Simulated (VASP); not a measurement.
# CuRuO2 (P1) in VASP: density of states with PBE+U

Aim: the density of states of CuRuO2 with PBE+U.

All numbers are computed with VASP 6.6.1; they aren't measurements. Logs are shortened: lines on timing, memory, paths and dates and some standing lists are left out, and cuts for length are marked.

## 1. The cell of the first run

The typed cell holds 4 atoms: a = 3.196 Å, b = 3.264 Å, c = 5.350 Å, α = 106.38°, β = 106.51°, γ = 60.39°.

## 2. Density of states, PBE+U

The input, POSCAR:

```
CuRuO2
1.0
    1.5907560000      2.7719170000      0.0263290000
   -1.6581850000      2.8108480000      0.0339780000
    0.0104870000     -1.8063440000      5.0355060000
Cu Ru O
1 1 2
Direct
    0.0987100000      0.9101380000      0.0072810000
    0.4911170000      0.4352710000      0.4976640000
    0.0744000000      0.1014350000      0.3114260000
    0.8863790000      0.9196660000      0.6628480000
```

The input, INCAR.step1:

```
  PREC = Accurate
  ENCUT = 520
  EDIFF = 1E-7
  ISMEAR = -1
  SIGMA = 0.1
  LREAL = False
  LASPH = True
  NELM = 150
  ALGO = Normal
  ISIF = 2
  LWAVE = False
  LCHARG = True
  LMAXMIX = 4
  LDAU = True
  LDAUTYPE = 2
  LDAUL = 2 2 -1
  LDAUU = 1.23 1.96 0
  LDAUJ = 0 0 0
  LDAUPRINT = 1
  GGA = PE
  NBANDS = 26
```

The input, KPOINTS.step1:

```
Automatic mesh
0
Gamma
  7 6 4
  0.5 0.5 0.5
```

The input, INCAR.step2:

```
  PREC = Accurate
  ENCUT = 520
  EDIFF = 1E-7
  ISMEAR = -5
  SIGMA = 0.1
  LREAL = False
  LASPH = True
  NELM = 150
  ALGO = Normal
  ISIF = 2
  LWAVE = False
  LCHARG = False
  LMAXMIX = 4
  LDAU = True
  LDAUTYPE = 2
  LDAUL = 2 2 -1
  LDAUU = 1.23 1.96 0
  LDAUJ = 0 0 0
  LDAUPRINT = 1
  GGA = PE
  LORBIT = 11
  NBANDS = 26
  NEDOS = 1001
  ICHARG = 11
```

The input, KPOINTS.step2:

```
Automatic mesh
0
Gamma
  11 9 6
```

Potentials or basis: VASP PAW PBE potentials, release 64 (Cu, Ru_pv, O).

The run is started by

```sh
> cat potpaw_PBE.64/Cu/POTCAR potpaw_PBE.64/Ru_pv/POTCAR potpaw_PBE.64/O/POTCAR > POTCAR
> cp INCAR.step1 INCAR
> cp KPOINTS.step1 KPOINTS
> mpirun -np 1 vasp_std > vasp.out
> cp INCAR.step2 INCAR
> cp KPOINTS.step2 KPOINTS
> mpirun -np 1 vasp_std > vasp.out
```

OUTCAR:

```text
PREC = Accurate
   ENCUT = 520
   EDIFF = 1E-7
   ISMEAR = -5
   LREAL = False
   LASPH = True
   NELM = 150
   ISIF = 2
   GGA = PE
   LORBIT = 11
   ICHARG = 11

 ion  position               nearest neighbor table
   1  0.099  0.910  0.007-   3 1.58   4 1.78   2 3.01   2 3.02   2 3.06
   2  0.491  0.435  0.498-   4 1.82   3 2.01   3 2.02   4 2.04   3 2.26   4 2.33   1 3.01   1 3.02
                             1 3.06
   3  0.074  0.101  0.311-   1 1.58   2 2.01   2 2.02   2 2.26
   4  0.886  0.920  0.663-   1 1.78   2 1.82   2 2.04   2 2.33

  LATTYP: Found a triclinic cell.
 ALAT       =     3.1960478286
 B/A-ratio  =     1.0211607734
 C/A-ratio  =     1.6883835411
 COS(alpha) =     0.0131116187
 COS(beta)  =     0.3106131196
 COS(gamma) =     0.4941642141

  Lattice vectors:

 A1 = (   1.5907560000,   2.7719170000,   0.0263290000)
 A2 = (  -1.6581850000,   2.8108480000,   0.0339780000)
 A3 = (   1.6012430000,   0.9655730000,   5.0618350000)

Analysis of symmetry for initial positions (statically):
=====================================================================
 Subroutine PRICEL returns:
 Original cell was already a primitive cell.

 Routine SETGRP: Setting up the symmetry group for a
 triclinic supercell.

 Subroutine GETGRP returns: Found  1 space group operations
 (whereof  1 operations were pure point group operations)
 out of a pool of  2 trial point group operations.

The static configuration has the point symmetry C_1 .

Analysis of symmetry for dynamics (positions and initial velocities):
=====================================================================
 Subroutine PRICEL returns:
 Original cell was already a primitive cell.

 Routine SETGRP: Setting up the symmetry group for a
 triclinic supercell.

 Subroutine GETGRP returns: Found  1 space group operations
 (whereof  1 operations were pure point group operations)
 out of a pool of  2 trial point group operations.

The dynamic configuration has the point symmetry C_1 .

 Subroutine INISYM returns: Found  1 space group operations
 (whereof  1 operations are pure point group operations),
 and found     1 'primitive' translations

----------------------------------------------------------------------------------------

                                     Primitive cell

  volume of cell :      45.8373

  direct lattice vectors                    reciprocal lattice vectors
     1.590756000  2.771917000  0.026329000     0.310127807  0.182169518  0.064702238
    -1.658185000  2.810848000  0.033978000    -0.305549570  0.174748233  0.063322280
     0.010487000 -1.806344000  5.035506000     0.000440196 -0.002131650  0.197824189

  length of vectors
     3.196047829  3.263678673  5.349701795     0.365446809  0.357641155  0.197836163

  position of ions in fractional coordinates (direct lattice)
     0.098710000  0.910138000  0.007281000
     0.491117000  0.435271000  0.497664000
     0.074400000  0.101435000  0.311426000
     0.886379000  0.919666000  0.662848000

  ion indices of the primitive-cell ions
   primitive index   ion index
                 1           1
                 2           2
                 3           3
                 4           4

[... 115 lines left out ...]

 onsite density matrix

spin component  1

  0.9487 -0.0004 -0.0016  0.0019 -0.0001
 -0.0004  0.9584  0.0072 -0.0021 -0.0007
 -0.0016  0.0072  0.8654  0.0035 -0.0050
  0.0019 -0.0021  0.0035  0.9427  0.0021
 -0.0001 -0.0007 -0.0050  0.0021  0.9489

spin component  2

  0.9487 -0.0004 -0.0016  0.0019 -0.0001
 -0.0004  0.9584  0.0072 -0.0021 -0.0007
 -0.0016  0.0072  0.8654  0.0035 -0.0050
  0.0019 -0.0021  0.0035  0.9427  0.0021
 -0.0001 -0.0007 -0.0050  0.0021  0.9489

 occupancies and eigenvectors

  o =  0.8643  v = -0.0192  0.0769 -0.9939  0.0482 -0.0599  0.0000  0.0000  0.0000  0.0000  0.0000      0.0000  0.0000  0.0000  0.0000  0.0000  0.0000  0.0000  0.0000  0.0000  0.0000
  o =  0.8643  v =  0.0000  0.0000  0.0000  0.0000  0.0000 -0.0192  0.0769 -0.9939  0.0482 -0.0599      0.0000  0.0000  0.0000  0.0000  0.0000  0.0000  0.0000  0.0000  0.0000  0.0000
  o =  0.9419  v = -0.2432  0.0704  0.0692  0.9384 -0.2246  0.0000  0.0000  0.0000  0.0000  0.0000      0.0000  0.0000  0.0000  0.0000  0.0000  0.0000  0.0000  0.0000  0.0000  0.0000
  o =  0.9419  v =  0.0000  0.0000  0.0000  0.0000  0.0000 -0.2432  0.0704  0.0692  0.9384 -0.2246      0.0000  0.0000  0.0000  0.0000  0.0000  0.0000  0.0000  0.0000  0.0000  0.0000
  o =  0.9489  v =  0.8242 -0.0045  0.0213  0.0782 -0.5604  0.0000  0.0000  0.0000  0.0000  0.0000      0.0000  0.0000  0.0000  0.0000  0.0000  0.0000  0.0000  0.0000  0.0000  0.0000
  o =  0.9489  v =  0.0000  0.0000  0.0000  0.0000  0.0000  0.8242 -0.0045  0.0213  0.0782 -0.5604      0.0000  0.0000  0.0000  0.0000  0.0000  0.0000  0.0000  0.0000  0.0000  0.0000
  o =  0.9497  v =  0.0000  0.0000  0.0000  0.0000  0.0000 -0.5059 -0.1835  0.0279 -0.3071 -0.7844      0.0000  0.0000  0.0000  0.0000  0.0000  0.0000  0.0000  0.0000  0.0000  0.0000
  o =  0.9497  v = -0.5059 -0.1835  0.0279 -0.3071 -0.7844  0.0000  0.0000  0.0000  0.0000  0.0000      0.0000  0.0000  0.0000  0.0000  0.0000  0.0000  0.0000  0.0000  0.0000  0.0000
  o =  0.9594  v =  0.0000  0.0000  0.0000  0.0000  0.0000 -0.0721  0.9775  0.0786 -0.1287 -0.1289      0.0000  0.0000  0.0000  0.0000  0.0000  0.0000  0.0000  0.0000  0.0000  0.0000
  o =  0.9594  v = -0.0721  0.9775  0.0786 -0.1287 -0.1289  0.0000  0.0000  0.0000  0.0000  0.0000      0.0000  0.0000  0.0000  0.0000  0.0000  0.0000  0.0000  0.0000  0.0000  0.0000

atom =   2  type =  2  l = 2

 onsite density matrix

spin component  1

  0.6199 -0.0004 -0.0100  0.2259  0.0018
 -0.0004  0.5890  0.0238 -0.0168  0.2351
 -0.0100  0.0238  0.7273 -0.0132  0.0233
  0.2259 -0.0168 -0.0132  0.5391  0.0037
  0.0018  0.2351  0.0233  0.0037  0.5679

spin component  2

  0.6199 -0.0004 -0.0100  0.2259  0.0018
 -0.0004  0.5890  0.0238 -0.0168  0.2351
 -0.0100  0.0238  0.7273 -0.0132  0.0233
  0.2259 -0.0168 -0.0132  0.5391  0.0037
  0.0018  0.2351  0.0233  0.0037  0.5679

 occupancies and eigenvectors

  o =  0.3359  v = -0.3583  0.5696  0.0063  0.4563 -0.5821  0.0000  0.0000  0.0000  0.0000  0.0000      0.0000  0.0000  0.0000  0.0000  0.0000  0.0000  0.0000  0.0000  0.0000  0.0000
  o =  0.3359  v =  0.0000  0.0000  0.0000  0.0000  0.0000 -0.3583  0.5696  0.0063  0.4563 -0.5821      0.0000  0.0000  0.0000  0.0000  0.0000  0.0000  0.0000  0.0000  0.0000  0.0000
  o =  0.3569  v =  0.5327  0.3909 -0.0058 -0.6163 -0.4285  0.0000  0.0000  0.0000  0.0000  0.0000      0.0000  0.0000  0.0000  0.0000  0.0000  0.0000  0.0000  0.0000  0.0000  0.0000
  o =  0.3569  v =  0.0000  0.0000  0.0000  0.0000  0.0000  0.5327  0.3909 -0.0058 -0.6163 -0.4285      0.0000  0.0000  0.0000  0.0000  0.0000  0.0000  0.0000  0.0000  0.0000  0.0000
  o =  0.7140  v =  0.0000  0.0000  0.0000  0.0000  0.0000  0.1106 -0.2250  0.9412  0.0889 -0.2083      0.0000  0.0000  0.0000  0.0000  0.0000  0.0000  0.0000  0.0000  0.0000  0.0000
  o =  0.7140  v =  0.1106 -0.2250  0.9412  0.0889 -0.2083  0.0000  0.0000  0.0000  0.0000  0.0000      0.0000  0.0000  0.0000  0.0000  0.0000  0.0000  0.0000  0.0000  0.0000  0.0000
  o =  0.8058  v = -0.6766 -0.3351 -0.0250 -0.5556 -0.3473  0.0000  0.0000  0.0000  0.0000  0.0000      0.0000  0.0000  0.0000  0.0000  0.0000  0.0000  0.0000  0.0000  0.0000  0.0000
  o =  0.8058  v =  0.0000  0.0000  0.0000  0.0000  0.0000 -0.6766 -0.3351 -0.0250 -0.5556 -0.3473      0.0000  0.0000  0.0000  0.0000  0.0000  0.0000  0.0000  0.0000  0.0000  0.0000
  o =  0.8307  v =  0.0000  0.0000  0.0000  0.0000  0.0000 -0.3434  0.5998  0.3368 -0.3088  0.5599      0.0000  0.0000  0.0000  0.0000  0.0000  0.0000  0.0000  0.0000  0.0000  0.0000
  o =  0.8307  v = -0.3434  0.5998  0.3368 -0.3088  0.5599  0.0000  0.0000  0.0000  0.0000  0.0000      0.0000  0.0000  0.0000  0.0000  0.0000  0.0000  0.0000  0.0000  0.0000  0.0000

 number of electron      37.0000001 magnetization

 Free energy of the ion-electron system (eV)
  ---------------------------------------------------
  ext. energy  EPLUGINS =         0.00000000
  ---------------------------------------------------
  free energy    TOTEN  =       -20.92544194 eV

  energy without entropy =      -20.92544194  energy(sigma->0) =      -20.92544194

 E-fermi :   7.0171     XC(G=0): -11.7464

 val. band max:        7.0371848435   @ k =   0.1818   0.0000   0.3333
 cond. band min:       6.9949748026   @ k =   0.3636  -0.3333   0.3333
 fundamental gap:     -0.0422100408
 Fermi energy:         7.0171185896

 k-point     1 :       0.0000    0.0000    0.0000
  band No.  band energies     occupation
      1     -36.0493      2.00000
      2     -35.7117      2.00000
      3     -35.6352      2.00000
      4     -14.1032      2.00000
      5     -12.4376      2.00000
      6      -2.0300      2.00000
[... 685 lines left out ...]
     25      17.2777      0.00000
     26      17.8895      0.00000

 [... further k-points ...]

------------------------ aborting loop because EDIFF is reached ----------------------------------------

  FORCE on cell =-STRESS in cart. coord.  units (eV):
  Direction    XX          YY          ZZ          XY          YZ          ZX
  --------------------------------------------------------------------------------------
  -------------------------------------------------------------------------------------
  Total        5.6113300      1.5204559     17.0379418     -1.0031642     -2.4514158     -0.3164558
  in kB      196.1360699     53.1453763    595.5370567    -35.0641787    -85.6857564    -11.0612617
  external PRESSURE =     281.6061677 kB  Pullay stress =       0.0000000 kB

 VOLUME and BASIS-vectors are now :
 -----------------------------------------------------------------------------
  energy-cutoff  :      520.00
  volume of cell :       45.84
      direct lattice vectors                 reciprocal lattice vectors
     1.590756000  2.771917000  0.026329000     0.310127807  0.182169518  0.064702238
    -1.658185000  2.810848000  0.033978000    -0.305549570  0.174748233  0.063322280
     0.010487000 -1.806344000  5.035506000     0.000440196 -0.002131650  0.197824189

 POSITION                                       TOTAL-FORCE (eV/Angst)
 -----------------------------------------------------------------------------------
     -1.35208      2.81872      0.07019         0.910711      0.248195     -6.054485
      0.06471      1.68586      2.53371        -3.819891      3.496416     -1.476714
     -0.04658     -0.07119      1.57359        -0.204520     -0.791731      6.802697
     -0.10801      3.84468      3.39236         3.113700     -2.952880      0.728502
 -----------------------------------------------------------------------------------
    total drift:                                0.000433     -0.003911      0.005009

  FREE ENERGIE OF THE ION-ELECTRON SYSTEM (eV)
  ---------------------------------------------------
  free  energy   TOTEN  =       -20.9254419365 eV

  energy  without entropy=      -20.9254419365  energy(sigma->0) =      -20.92544194

 total charge

# of ion       s       p       d       tot
------------------------------------------
    1        0.546   0.522   9.301  10.369
    2        0.304   6.264   6.034  12.602
    3        1.560   3.531   0.000   5.091
    4        1.557   3.510   0.000   5.067
--------------------------------------------------
tot          3.967  13.827  15.335  33.129
```

Run time: 8.2 min. Hardware: 1 thread of Intel Xeon Platinum 8259CL at 2.50GHz (Skylake/Cascade Lake), shared host; peak memory 0.43 GiB.

Results:

```
Valence electrons inside the program's atomic spheres : Cu 10.37; Ru 12.60; O 5.09, 5.07
```

Eigenvalues of the final occupation matrices:
```
    site  spin  trace               eigenvalues
site 1 d     1   4.66  0.86 0.94 0.95 0.95 0.96
site 1 d     2   4.66  0.86 0.94 0.95 0.95 0.96
site 2 d     1   3.04  0.34 0.36 0.71 0.81 0.83
site 2 d     2   3.04  0.34 0.36 0.71 0.81 0.83
```

Caveat: the k points lie up to 0.37 Å⁻¹ apart; an odd number of electrons without spin polarisation forces a metal; a magnetic or distorted state may lie lower; U without spin polarisation on a metal has little footing; tetrahedron occupations give inexact forces and stress in metals.
